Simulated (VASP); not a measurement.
The system is Ga2S3.

```
Ga S
1.0
     6.41200    0.00000    0.00000
    -3.20600    5.55295    0.00000
     0.00000    0.00000   18.05000
Ga S
12 18
Cartesian
  1.0666 1.9830 3.9015
  5.2280 1.9152 6.9098
  0.9554 5.4852 9.9182
  2.1394 3.5700 12.9265
  -2.0220 3.6377 15.9348
  2.2506 0.0677 0.8932
  2.2044 3.7016 6.8278
  -2.1035 3.7599 9.8361
  2.1041 0.0583 12.8444
  1.0016 1.8514 15.8528
  5.3095 1.7930 0.8111
  1.1019 5.4946 3.8194
  0.9983 1.8602 6.2079
  5.3002 1.7947 9.2163
  1.0958 5.4874 12.2246
  2.2077 3.6927 15.2329
  -2.0942 3.7582 0.1913
  2.1102 0.0655 3.1996
  -1.0737 1.8619 3.1340
  4.2627 0.0011 6.1424
  2.1304 3.6922 9.1507
  4.2797 3.6910 12.1590
  -1.0567 5.5518 15.1674
  1.0756 1.8608 0.1257
  2.1057 3.7105 3.1129
  4.2515 3.6788 6.1212
  -1.0602 5.5213 9.1296
  1.1003 1.8425 12.1379
  -1.0455 1.8741 15.1462
  4.2662 0.0317 0.1046
```

```yaml
Program: VASP 6.6.1
Task: relaxation of cell and atoms
Functional: LDA
Potentials_or_basis: VASP PAW LDA potentials, release 64 (Ga_d, S)
Cutoff: 600 eV
k_mesh: 6 × 6 × 2
Occupations: gaussian, width 0.03 eV
Spin: no spin polarisation
```

At the start: pressure 0.2 GPa; volume 21.42 Å³/atom.

**Question.** Where does the relaxation end?

**Answer.** Over 34 steps the energy falls by 13.0 meV/atom and the volume is 20.42 Å³/atom (-4.7 %); space group P6_1 (No. 169, to 0.1 Å) before and after.

Step by step:
| step | energy change (eV) | largest force (eV/Å) | pressure (GPa) | volume (Å³) |
| --- | --- | --- | --- | --- |
| 1 | 0.0000 | 0.5807 | 0.23 | 642.68 |
| 2 | -0.1038 | 0.2509 | -0.96 | 645.52 |
| 3 | -0.1061 | 0.2480 | -0.85 | 645.15 |
| 4 | -0.1963 | 0.2777 | -0.34 | 636.05 |
| 5 | -0.2637 | 0.3405 | 0.94 | 617.10 |
| 6 | -0.3146 | 0.2407 | 0.64 | 615.60 |
| 7 | -0.3437 | 0.1572 | 0.21 | 613.31 |
| 8 | -0.3559 | 0.1208 | 0.07 | 614.55 |
| 9 | -0.3666 | 0.0853 | -0.25 | 617.21 |
| 10 | -0.3734 | 0.0804 | -0.04 | 615.98 |
| 11 | -0.3750 | 0.0940 | 0.14 | 614.99 |
| 12 | -0.3802 | 0.0564 | 0.05 | 615.40 |
| 13 | -0.3823 | 0.0499 | -0.02 | 615.73 |
| 14 | -0.3808 | 0.0943 | -0.15 | 616.39 |
| 15 | -0.3827 | 0.0552 | -0.05 | 615.91 |
| 16 | -0.3849 | 0.0432 | -0.04 | 615.43 |
| 17 | -0.3860 | 0.0449 | -0.03 | 614.91 |
| 18 | -0.3879 | 0.0303 | -0.02 | 614.17 |
| 19 | -0.3886 | 0.0473 | 0.03 | 612.84 |
| 20 | -0.3887 | 0.0320 | 0.02 | 613.20 |
| 21 | -0.3893 | 0.0205 | 0.00 | 612.89 |
| 22 | -0.3894 | 0.0203 | -0.02 | 612.95 |
| 23 | -0.3897 | 0.0114 | 0.02 | 612.58 |
| 24 | -0.3897 | 0.0133 | 0.07 | 612.38 |
| 25 | -0.3899 | 0.0141 | 0.02 | 612.53 |
| 26 | -0.3900 | 0.0167 | -0.02 | 612.65 |
| 27 | -0.3900 | 0.0226 | -0.04 | 612.87 |
| 28 | -0.3900 | 0.0193 | 0.00 | 612.72 |
| 29 | -0.3902 | 0.0117 | -0.02 | 612.73 |
| 30 | -0.3902 | 0.0126 | -0.02 | 612.75 |
| 31 | -0.3903 | 0.0113 | 0.03 | 612.59 |
| 32 | -0.3903 | 0.0118 | 0.02 | 612.54 |
| 33 | -0.3903 | 0.0131 | 0.04 | 612.45 |
| 34 | -0.3904 | 0.0089 | 0.03 | 612.49 |

Final structure:
```
Ga S
1.0
     6.29863    0.00000    0.00000
    -3.14932    5.45478    0.00000
     0.00000    0.00000   17.82700
Ga S
12 18
Direct
  0.34652 0.35843 0.21573
  0.98809 0.34652 0.38240
  0.64157 0.98809 0.54906
  0.65348 0.64157 0.71573
  0.01191 0.65348 0.88240
  0.35843 0.01191 0.04906
  0.67662 0.66844 0.38029
  0.00818 0.67662 0.54695
  0.33156 0.00818 0.71362
  0.32338 0.33156 0.88029
  0.99182 0.32338 0.04695
  0.66844 0.99182 0.21362
  0.32252 0.31891 0.34395
  0.00362 0.32252 0.51061
  0.68109 0.00362 0.67728
  0.67748 0.68109 0.84395
  0.99638 0.67748 0.01061
  0.31891 0.99638 0.17728
  0.99789 0.35522 0.17607
  0.64268 0.99789 0.34274
  0.64478 0.64268 0.50940
  0.00211 0.64478 0.67607
  0.35732 0.00211 0.84274
  0.35522 0.35732 0.00940
  0.67442 0.67127 0.16840
  0.00315 0.67442 0.33507
  0.32873 0.00315 0.50174
  0.32558 0.32873 0.66840
  0.99685 0.32558 0.83507
  0.67127 0.99685 0.00174
```

Cost: the LDA cell relaxation behind this (30 atoms in its input) took 2 h of wall time on 8 MPI ranks of AMD EPYC 9R45 (Zen 5). Launch command: `mpirun -np 8 vasp_std > vasp.out`. The host was shared with other jobs, which can slow a run.
